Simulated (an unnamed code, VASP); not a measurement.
**Ni2Pt: VASP beside the unnamed code**

```
Ni Pt
1.0
     2.67028    0.00000    0.00000
    -1.33514    2.31253    0.00000
     0.00000    0.00000   12.52266
Ni Pt
4 2
Direct
  0.33333 0.66667 0.92378
  0.33333 0.66667 0.57622
  0.66667 0.33333 0.07622
  0.66667 0.33333 0.42378
  0.33333 0.66667 0.25000
  0.66667 0.33333 0.75000
```

Alike in both runs: functional PBE; k mesh 18 × 18 × 4; occupations gaussian, width 0.1 eV; collinear spin.

The unnamed code relaxed the structure, and its values are those at the end. VASP's run is a single point on that final structure, the one shown.

|  | VASP | unnamed code |
| --- | --- | --- |
| version | VASP 6.6.1 | unnamed code |
| potentials or method | VASP PAW PBE potentials, release 64 (Ni, Pt) | scalar-relativistic, plane waves, PAW |
| plane-wave cutoff (eV) | 520 | 420 |
| valence electrons in the cell | 60 | 108 |

VASP gave:

| Quantity | Value |
| --- | --- |
| gap on the k mesh at the Fermi level (eV) | none |
| pressure (GPa) | -0.4 |
| rms of the force components (eV/Å) | 0.006 |
| net moment per atom (μB) | 0.57 |
| size of the moment on the site where the two differ most (μB) | 0.76 |

Problem. Estimate the unnamed code's values.

Solution. gap on the k mesh at the Fermi level (eV): none; pressure (GPa): 0.0; rms of the force components (eV/Å): 0.001; net moment per atom (μB): 0.58; size of the moment on the site where the two differ most (μB): 0.80.

Site moments also hang on the region over which each program counts them. A gap of «none» marks a metal or a gap that the smearing closes. VASP's potentials hold 60 valence electrons a cell and the unnamed code's 108, so a difference there can come from the potentials and not from the codes.

Neither program's run includes spin-orbit coupling.

Time and hardware:

- unnamed code: 13 min of wall time on 1 thread of an Intel Xeon at 2.5 GHz (Skylake/Cascade Lake), started by `dft run input.yaml --threads 1 --pin off --max-ram 2560MiB --backend cpu --events-out ev --progress --plain --runs-dir out`.

Each run was timed once on a shared host, so it is rough. The unnamed code's time covers its whole relaxation, of 4 steps. The unnamed code was a development build. These times show the scale of the cost.
